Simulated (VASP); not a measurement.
TaMnN2, 4 atoms in the cell. It takes space group P6mm (No. 183, hexagonal). Conventional cell: a = 3.500 Å, b = 3.500 Å, c = 5.385 Å, α = 90.00°, β = 90.00°, γ = 120.00°. Ta (site symmetry 6mm) has 6 N at 2.02 Å and 1 Mn at 2.29 Å within 2.7 Å. Mn (site symmetry 6mm) has 2 Ta at 2.29 to 3.09 Å and 6 N at 3.08 Å within 3.1 Å. N (site symmetry 3m) has 3 N at 2.02 Å and 3 Ta at 2.02 Å within 2.7 Å. The cell was generated, and may not be a known phase.

```yaml
Program: VASP 6.6.1
Task: single point
Functional: PBE
Potentials_or_basis: VASP PAW PBE potentials, release 64 (Ta_pv, Mn_pv, N)
Cutoff: 520 eV
k_mesh: 6 × 6 × 4
Occupations: gaussian, width 0.1 eV
Spin: collinear spin, ferromagnetic start
Starting_moments: "[0.0, 4.0, 0.0, 0.0] μB"
Dipole_correction: no
Further_INCAR_settings: ALGO = Normal; EDIFF = 1e-07; NBANDS = 29
```

Potentials or basis: VASP PAW PBE potentials, release 64 (Ta_pv, Mn_pv, N).

Command:

```bash
$ cat potpaw_PBE.64/Ta_pv/POTCAR potpaw_PBE.64/Mn_pv/POTCAR potpaw_PBE.64/N/POTCAR > POTCAR
$ mpirun -np 1 vasp_std > vasp.out
```

Hardware: 1 thread of Intel(R) Xeon(R) Platinum 8488C (Sapphire Rapids), on a shared host.

Question: How long does it take, and how much memory?

Answer: It took 75 s on 1 thread of Intel(R) Xeon(R) Platinum 8488C (Sapphire Rapids), with other jobs on the host, peak memory 0.23 GiB. Counts: scf iterations 19, k points 21.
